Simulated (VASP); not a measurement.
Crystal: TiO.

```xyz
2
Lattice="0.0000 2.4693 2.4693 2.4693 0.0000 2.4693 2.4693 2.4693 0.0000" Properties=species:S:1:pos:R:3 pbc="T T T"
Ti    0.0000    0.0000    0.0000
O     1.2346    1.2346    1.2346
```

Base run:

- Program: VASP 6.6.1
- Functional: r2SCAN
- Potentials or basis: VASP PAW PBE potentials, release 64 (Ti_sv, O)
- Cutoff: 660 eV
- k mesh: 7 × 7 × 7
- Occupations: gaussian, width 0.05 eV
- Spin: collinear spin, zero start
- Starting moments: [0.0, 0.0] μB

Its results: pressure -24.3 GPa; net moment 0.00 μB per cell.

Task: The run is repeated on the same cell with these changes: spin from collinear spin, zero start to collinear spin; moments at the start from [0.0, 0.0] to [0.9, 0.02]. What comes out?

Result: Pressure -23.7 GPa; net moment -0.57 μB per cell; site moments Ti -0.52; O +0.03 μB.

Caveats: the cell stands under tension; the PAW data sets were made with another functional, which shifts forces and pressure a little.

Time and hardware: of two timed runs behind this (r2SCAN single point; inputs of 2 atoms), the shorter needed 2.3 min of wall time and the longer 4 min, on one MPI rank of Intel Xeon (Emerald Rapids) or Intel Xeon 8481C. The hosts were shared with other jobs, which can slow a run.
